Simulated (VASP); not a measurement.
# Si12CO in VASP: a series of runs

Runs on Si12CO. Level: PBE. Tasks: single point.

Everything below comes from runs of VASP 6.6.1. Logs are shortened: lines on timing, memory, paths and dates and some standing lists are left out, and cuts for length are marked.

### 1 The cell of the first run

The cell holds a slab with vacuum, 14 atoms: a = 7.735 Å, b = 5.470 Å, c = 21.724 Å, α = 90.00°, β = 90.00°, γ = 90.00°.

### 2 Single point, PBE

The input, INCAR:

```
SYSTEM = Si12CO
PREC = Accurate ; ENCUT = 520
EDIFF = 1E-6 ; ISMEAR = 0
SIGMA = 0.05 ; LREAL = .False.
LASPH = .True. ; NELM = 120
ALGO = Normal ; ISIF = 2
LWAVE = .False. ; LCHARG = .False.
LDIPOL = .True. ; IDIPOL = 3
DIPOL = 0.5 0.5 0.295 ; GGA = PE
NBANDS = 42 ; GGA_COMPAT = .False.
NELMDL = -8
```

The input, KPOINTS:

```
Automatic mesh
0
Gamma
  4 5 1
  0 0 0
```

The input, POSCAR:

```
Si12CO
1.0
    7.7350711403      0.0000000000      0.0000000000
    0.0000000000      5.4695212563      0.0000000000
    0.0000000000      0.0000000000     21.7238421161
Si C O
12 1 1
Direct
    0.2500000000      0.0000000000      0.1841294914
    0.7500000000      0.0000000000      0.1841294914
    0.0000000000      0.2500000000      0.1841294914
    0.5000000000      0.2500000000      0.1841294914
    0.0000000000      0.5024402206      0.2710384099
    0.5000000000      0.5024402206      0.2710384099
    0.2500000000      0.7475597794      0.2710384099
    0.7500000000      0.7475597794      0.2710384099
    0.2500000000      0.0098635024      0.3555467801
    0.7500000000      0.0098635024      0.3555467801
    0.0000000000      0.2401364976      0.3555467801
    0.5000000000      0.2401364976      0.3555467801
    0.0000000000      0.0098635024      0.4222937207
   -0.0097295520     -0.1394702272      0.4600514922
```

Potentials or basis: VASP PAW PBE potentials, release 64 (Si, C, O).

Run with:

```
> cat potpaw_PBE.64/Si/POTCAR potpaw_PBE.64/C/POTCAR potpaw_PBE.64/O/POTCAR > POTCAR
> mpirun -np 1 vasp_std > vasp.out
```

OUTCAR:

```text
SYSTEM = Si12CO
   PREC = Accurate
   ENCUT = 520
   EDIFF = 1E-6
   ISMEAR = 0
   LREAL = .False.
   LASPH = .True.
   NELM = 120
   ISIF = 2
   GGA = PE
   NELMDL = -8

 ion  position               nearest neighbor table
   1  0.250  0.000  0.184-   7 2.34   4 2.37   3 2.37
   2  0.750  0.000  0.184-   8 2.34   4 2.37   3 2.37
   3  0.000  0.250  0.184-   5 2.34   2 2.37   1 2.37
   4  0.500  0.250  0.184-   6 2.34   2 2.37   1 2.37
   5  0.000  0.502  0.271-  11 2.33   3 2.34   8 2.35   7 2.35
   6  0.500  0.502  0.271-  12 2.33   4 2.34   8 2.35   7 2.35
   7  0.250  0.748  0.271-   9 2.33   1 2.34   6 2.35   5 2.35
   8  0.750  0.748  0.271-  10 2.33   2 2.34   6 2.35   5 2.35
   9  0.250  0.010  0.356-  11 2.31  12 2.31   7 2.33  13 2.42
  10  0.750  0.010  0.356-  11 2.31  12 2.31   8 2.33  13 2.42
  11  0.000  0.240  0.356-  13 1.92  10 2.31   9 2.31   5 2.33
  12  0.500  0.240  0.356-   9 2.31  10 2.31   6 2.33
  13  0.000  0.010  0.422-  14 1.16  11 1.92   9 2.42  10 2.42
  14  0.990  0.861  0.460-  13 1.16

  LATTYP: Found a simple orthorhombic cell.
 ALAT       =     5.4695212563
 B/A-ratio  =     1.4142135624
 C/A-ratio  =     3.9717995594

  Lattice vectors:

 A1 = (   0.0000000000,  -5.4695212563,   0.0000000000)
 A2 = (   7.7350711403,   0.0000000000,   0.0000000000)
 A3 = (   0.0000000000,   0.0000000000,  21.7238421161)

Analysis of symmetry for initial positions (statically):
=====================================================================
 Subroutine PRICEL returns:
 Original cell was already a primitive cell.

 Routine SETGRP: Setting up the symmetry group for a
 simple orthorhombic supercell.

 Subroutine GETGRP returns: Found  1 space group operations
 (whereof  1 operations were pure point group operations)
 out of a pool of  8 trial point group operations.

The static configuration has the point symmetry C_1 .

Analysis of symmetry for dynamics (positions and initial velocities):
=====================================================================
 Subroutine PRICEL returns:
 Original cell was already a primitive cell.

 Routine SETGRP: Setting up the symmetry group for a
 simple orthorhombic supercell.

 Subroutine GETGRP returns: Found  1 space group operations
 (whereof  1 operations were pure point group operations)
 out of a pool of  8 trial point group operations.

The dynamic configuration has the point symmetry C_1 .

 Subroutine INISYM returns: Found  1 space group operations
 (whereof  1 operations are pure point group operations),
 and found     1 'primitive' translations

----------------------------------------------------------------------------------------

                                     Primitive cell

  volume of cell :     919.0735

  direct lattice vectors                    reciprocal lattice vectors
     7.735071140  0.000000000  0.000000000     0.129281293  0.000000000  0.000000000
     0.000000000  5.469521256  0.000000000     0.000000000  0.182831358  0.000000000
     0.000000000  0.000000000 21.723842116     0.000000000  0.000000000  0.046032373

  length of vectors
     7.735071140  5.469521256 21.723842116     0.129281293  0.182831358  0.046032373

  position of ions in fractional coordinates (direct lattice)
     0.250000000  0.000000000  0.184129491
     0.750000000  0.000000000  0.184129491
     0.000000000  0.250000000  0.184129491
     0.500000000  0.250000000  0.184129491
     0.000000000  0.502440221  0.271038410
     0.500000000  0.502440221  0.271038410
     0.250000000  0.747559779  0.271038410
     0.750000000  0.747559779  0.271038410
     0.250000000  0.009863502  0.355546780
     0.750000000  0.009863502  0.355546780
     0.000000000  0.240136498  0.355546780
     0.500000000  0.240136498  0.355546780
     0.000000000  0.009863502  0.422293721
     0.990270448  0.860529773  0.460051492

  ion indices of the primitive-cell ions
   primitive index   ion index
                 1           1
                 2           2
                 3           3
                 4           4
                 5           5
[... 29 lines left out ...]
     0.000000000  0.000000000  0.000000000

 Subroutine IBZKPT returns following result:
 ===========================================

 Found     11 irreducible k-points:

 Following reciprocal coordinates:
            Coordinates               Weight
  0.000000  0.000000  0.000000      1.000000
  0.250000  0.000000  0.000000      2.000000
  0.500000  0.000000  0.000000      1.000000
  0.000000  0.200000  0.000000      2.000000
  0.250000  0.200000  0.000000      2.000000
 -0.250000  0.200000  0.000000      2.000000
  0.500000  0.200000  0.000000      2.000000
  0.000000  0.400000  0.000000      2.000000
  0.250000  0.400000  0.000000      2.000000
 -0.250000  0.400000  0.000000      2.000000
  0.500000  0.400000  0.000000      2.000000
   k-points           NKPTS =     11   k-points in BZ     NKDIM =     11   number of bands    NBANDS=     42
   number of dos      NEDOS =    301   number of ions     NIONS =     14
   total plane-waves  NPLWV = 408240
   dimension x,y,z NGX =    60 NGY =   42 NGZ =  162
   dimension x,y,z NGXF=   120 NGYF=   84 NGZF=  324
   ions per type =              12   1   1
   NGX,Y,Z   is equivalent  to a cutoff of  12.90, 12.77, 12.40 a.u.
   NGXF,Y,Z  is equivalent  to a cutoff of  25.79, 25.53, 24.79 a.u.
 SYSTEM =  Si12CO
   PREC   = accura    normal or accurate (medium, high low for compatibility)
   ISTART =      0    job   : 0-new  1-cont  2-samecut
   ICHARG =      2    charge: 1-file 2-atom 10-const
   ISPIN  =      1    spin polarized calculation?
   LNONCOLLINEAR =      F non collinear calculations
   LSORBIT =      F    spin-orbit coupling
   LASPH  =      T    aspherical Exc in radial PAW
   ENCUT  =  520.0 eV  38.22 Ry    6.18 a.u.  14.38 10.17 40.39*2*pi/ulx,y,z
   NELM   =    120;   NELMIN=  2; NELMDL= -8     # of ELM steps
   EDIFF  = 0.1E-05   stopping-criterion for ELM
   LREAL  =      F    real-space projection
   EDIFFG = 0.1E-04   stopping-criterion for IOM
   NSW    =      0    number of steps for IOM
   IBRION =     -1    ionic relax: 0-MD 1-quasi-New 2-CG
   NFREE  =      0    steps in history (QN), initial steepest desc. (CG)
   ISIF   =      2    stress and relaxation
   ISYM   =      2    0-nonsym 1-usesym 2-fastsym
   POTIM  = 0.5000    time-step for ionic-motion
   TEBEG  =    0.0;   TEEND  =   0.0 temperature during run
   PSTRESS=    0.0 pullay stress
   NELECT =      58.0000    total number of electrons
   NUPDOWN=      -1.0000    fix difference up-down
   EMIN   =  10.00;   EMAX   =-10.00  energy-range for DOS
   EFERMI =   0.00;   METHOD = LEGACY
   ISMEAR =     0;   SIGMA  =   0.05  broadening in eV -4-tet -1-fermi 0-gaus
   EFERMI_NEDOS =   21; number of points for ismear=-14 and -15
   IALGO  =     38    algorithm
   IMIX   =      4    mixing-type and parameters
     AMIX     =   0.40;   BMIX     =  1.00
     AMIX_MAG =   1.60;   BMIX_MAG =  1.00
  volume/ion in A,a.u.               =      65.65       443.02
  Fermi-wavevector in a.u.,A,eV,Ry     =   0.651780  1.231685  5.779981  0.424817
  Thomas-Fermi vector in A             =   1.721489
   LORBIT       =      0    0 simple, 1 ext, 2 COOP (PROOUT), +10 PAW based schemes
   GGA     = PE    functional components
   LHFCALC =     F    Hartree Fock is set to
   AEXX    =    0.0000 exact exchange contribution
   IVDW    =     0    specifies the selected vdW correction
   LEPSILON=     F    determine dielectric tensor
   LRPA    =     F    only Hartree local field effects (RPA)
 non-spin polarized calculation
 Gauss-broadening in eV      SIGMA  =   0.05
  energy-cutoff  :      520.00
  volume of cell :      919.07
 maximum number of plane-waves:     24773
 NGX is ok and might be reduce to    60

 dipolmoment           0.000000      0.000000     -0.012233 electrons x Angstroem

 number of electron      57.9999994 magnetization

 dipolmoment           0.000000      0.000000      0.061880 electrons x Angstroem

 Free energy of the ion-electron system (eV)
  ---------------------------------------------------
  ext. energy  EPLUGINS =         0.00000000
  ---------------------------------------------------
  free energy    TOTEN  =       -71.16947642 eV

  energy without entropy =      -71.16368315  energy(sigma->0) =      -71.16657978

 E-fermi :  -1.9197     XC(G=0):  -3.4432

 val. band max:       -1.9852200525   @ k =   0.2500   0.0000   0.0000
 cond. band min:      -1.9005219774   @ k =   0.2500   0.4000   0.0000
 fundamental gap:      0.0846980751
 Fermi energy:        -1.9196625084

 k-point     1 :       0.0000    0.0000    0.0000
  band No.  band energies     occupation
      1     -25.7091      2.00000
      2     -13.9476      2.00000
      3     -12.7682      2.00000
      4     -11.2766      2.00000
      5     -11.2523      2.00000
      6     -10.8056      2.00000
[... 473 lines left out ...]
     40       1.8346      0.00000
     41       1.9431      0.00000
 [bands above 41 left out]

------------------------ aborting loop because EDIFF is reached ----------------------------------------

 vacuum level on the upper side and lower side of the slab       (xc-potential included)         0.032        -0.221

  FORCE on cell =-STRESS in cart. coord.  units (eV):
  Direction    XX          YY          ZZ          XY          YZ          ZX
  --------------------------------------------------------------------------------------
  -------------------------------------------------------------------------------------
  Total       -0.3975220      3.4444059      3.1946907     -0.0003936     -2.5323826      0.1521894
  in kB       -0.6929813      6.0044694      5.5691529     -0.0006862     -4.4145824      0.2653046
  external PRESSURE =       3.6268803 kB  Pullay stress =       0.0000000 kB

 VOLUME and BASIS-vectors are now :
 -----------------------------------------------------------------------------
  energy-cutoff  :      520.00
  volume of cell :      919.07
      direct lattice vectors                 reciprocal lattice vectors
     7.735071140  0.000000000  0.000000000     0.129281293  0.000000000  0.000000000
     0.000000000  5.469521256  0.000000000     0.000000000  0.182831358  0.000000000
     0.000000000  0.000000000 21.723842116     0.000000000  0.000000000  0.046032373

 POSITION                                       TOTAL-FORCE (eV/Angst)
 -----------------------------------------------------------------------------------
      1.93377      0.00000      4.00000         0.088866      0.724081      0.206496
      5.80130      0.00000      4.00000        -0.086868      0.701233      0.203430
      0.00000      1.36738      4.00000        -0.003875     -0.562859      0.251562
      3.86754      1.36738      4.00000        -0.003159     -0.663410     -0.163727
      0.00000      2.74811      5.88800        -0.034891      0.655802     -0.870720
      3.86754      2.74811      5.88800        -0.002298      0.001978     -0.003600
      1.93377      4.08879      5.88800         0.060763     -0.153507     -0.051664
      5.80130      4.08879      5.88800        -0.042040     -0.149326     -0.039791
      1.93377      0.05395      7.72384         0.225634     -0.193705     -0.547617
      5.80130      0.05395      7.72384        -0.352566     -0.196900     -0.704773
      0.00000      1.31343      7.72384         0.069882     -0.391427      0.226391
      3.86754      1.31343      7.72384         0.001356      0.219056      0.318894
      0.00000      0.05395      9.17384         0.096384      1.423487     -0.821472
      7.65981      4.70669      9.99409        -0.017188     -1.414503      1.996591
 -----------------------------------------------------------------------------------
    total drift:                                0.000467     -0.000422      0.000499

  FREE ENERGIE OF THE ION-ELECTRON SYSTEM (eV)
  ---------------------------------------------------
  free  energy   TOTEN  =       -71.1694764162 eV

  energy  without entropy=      -71.1636831451  energy(sigma->0) =      -71.16657978

 vacuum level on the upper side and lower side of the slab         3.027         2.768
```

Wall time 22 min (1 thread of Oxide Virtual Turin-like, shared host); peak memory 0.94 GiB.

What came out:

```
Free energy            : -71.1695 eV
Largest force          : 2.447 eV/Å
Band gap on the k mesh : zero (bands 29 and 30 overlap by 0.22 eV)
```

Forces on the atoms (eV/Å):
```
Si   0.089  0.724  0.206
Si  -0.087  0.701  0.203
Si  -0.004 -0.563  0.252
Si  -0.003 -0.663 -0.164
Si  -0.035  0.656 -0.871
Si  -0.002  0.002 -0.004
Si   0.061 -0.154 -0.052
Si  -0.042 -0.149 -0.040
Si   0.226 -0.194 -0.548
Si  -0.353 -0.197 -0.705
Si   0.070 -0.391  0.226
Si   0.001  0.219  0.319
C    0.096  1.423 -0.821
O   -0.017 -1.415  1.997
```

### 3 Single point, PBE

The input, INCAR:

```
SYSTEM = Si12CO
PREC = Accurate
ENCUT = 520
EDIFF = 1E-6
ISMEAR = 0
SIGMA = 0.05
LREAL = .FALSE.
LASPH = .TRUE.
NELM = 120
ALGO = Normal
ISIF = 2
LWAVE = .FALSE.
LCHARG = .TRUE.
LDIPOL = .TRUE.
IDIPOL = 3
DIPOL = 0.5 0.5 0.293
GGA = PE
LELF = .TRUE.
LVHAR = .TRUE.
LVACPOTAV = .TRUE.
NBANDS = 42
GGA_COMPAT = .FALSE.
NELMDL = -8
```

The input, KPOINTS:

```
Automatic mesh
0
G
  4 5 1
  0 0 0
```

Changes to POSCAR since step 2:

```diff
@@ -21,2 +21,2 @@
     0.0000000000      0.0098635024      0.4222937207
-   -0.0097295520     -0.1394702272      0.4600514922
+   -0.0132908152     -0.1941301659      0.4361140243
```

Potentials or basis: VASP PAW PBE potentials, release 64 (Si, C, O).

Run with:

```
> cat potpaw_PBE.64/Si/POTCAR potpaw_PBE.64/C/POTCAR potpaw_PBE.64/O/POTCAR > POTCAR
> mpirun -np 1 vasp_std > vasp.out
```

Wall time 26 min (1 thread of Oxide Virtual Turin-like, shared host); peak memory 0.96 GiB.

Results (log left out):

| Property | Result |
| --- | --- |
| Free energy | -70.6362 eV |
| Largest force | 3.398 eV/Å |
| Band gap on the k mesh | zero (bands 29 and 30 overlap by 0.18 eV) |

Forces on the atoms (eV/Å):
```
Si   0.103  0.701  0.204
Si  -0.093  0.643  0.196
Si  -0.011 -0.500  0.198
Si  -0.009 -0.631 -0.178
Si  -0.049  0.510 -0.687
Si   0.000  0.007  0.035
Si   0.034 -0.107 -0.009
Si  -0.005 -0.108 -0.012
Si   0.771 -0.093 -0.565
Si  -0.976 -0.073 -0.856
Si   0.088  0.392 -0.209
Si  -0.036  0.312  0.219
C    0.349  1.566 -0.494
O   -0.166 -2.620  2.158
```

Levels at points of the mesh, in eV from the Fermi level:
```
           k point  band 25  band 26  band 27  band 28  band 29  band 30  band 31  band 32  band 33  band 34
(0.00, 0.00, 0.00)    -0.92    -0.82    -0.60    -0.41    -0.18     0.06     0.28     0.61     1.17     1.61
(0.50, 0.00, 0.00)    -1.71    -0.74    -0.72    -0.36    -0.24    -0.13     0.62     1.01     1.43     1.73
```

### 4 Single point, PBE

The input, INCAR:

```
  PREC = Accurate
  ENCUT = 520
  EDIFF = 1E-6
  ISMEAR = 0
  SIGMA = 0.05
  LREAL = F
  LASPH = T
  NELM = 120
  ALGO = Normal
  ISIF = 2
  LWAVE = F
  LCHARG = F
  LDIPOL = T
  IDIPOL = 3
  DIPOL = 0.5 0.5 0.292
  GGA = PE
  NBANDS = 42
  GGA_COMPAT = F
  NELMDL = -8
```

The input, KPOINTS:

```
regular mesh
0
Gamma
  4 5 1
```

Changes to POSCAR since step 3:

```diff
@@ -21,2 +21,2 @@
     0.0000000000      0.0098635024      0.4222937207
-   -0.0132908152     -0.1941301659      0.4361140243
+   -0.0137596644     -0.2013262834      0.4222937207
```

Run with:

```
> cat potpaw_PBE.64/Si/POTCAR potpaw_PBE.64/C/POTCAR potpaw_PBE.64/O/POTCAR > POTCAR
> mpirun -np 1 vasp_std > vasp.out
```

Run time: 22 min. Hardware: 1 thread of Oxide Virtual Turin-like, shared host; peak memory 0.95 GiB.

It converged, with:

```
Free energy            : -70.1133 eV
Largest force          : 4.289 eV/Å
Band gap on the k mesh : zero (bands 29 and 30 overlap by 0.13 eV)
```

Forces on the atoms (eV/Å):
```
Si   0.129  0.699  0.178
Si  -0.111  0.625  0.168
Si  -0.015 -0.550  0.228
Si  -0.013 -0.606 -0.176
Si  -0.044  0.419 -0.461
Si   0.008 -0.010  0.026
Si  -0.008 -0.068 -0.021
Si   0.030 -0.070 -0.051
Si   1.091 -0.003 -0.558
Si  -1.281  0.011 -0.911
Si   0.072  1.039 -0.787
Si  -0.074  0.307  0.177
C    0.589  1.953  0.137
O   -0.375 -3.747  2.051
```

Levels at points of the mesh, in eV from the Fermi level:
| k point | band 26 | band 27 | band 28 | band 29 | band 30 | band 31 | band 32 | band 33 |
| --- | --- | --- | --- | --- | --- | --- | --- | --- |
| (0.00, 0.00, 0.00) | -0.84 | -0.58 | -0.42 | -0.18 | 0.01 | 0.28 | 0.70 | 0.87 |
| (0.50, 0.00, 0.00) | -0.75 | -0.71 | -0.33 | -0.24 | -0.09 | 0.56 | 0.92 | 1.22 |

[end of part 1 of 2]

The gap in the log of VASP goes by the Fermi energy; the results here count the filled bands.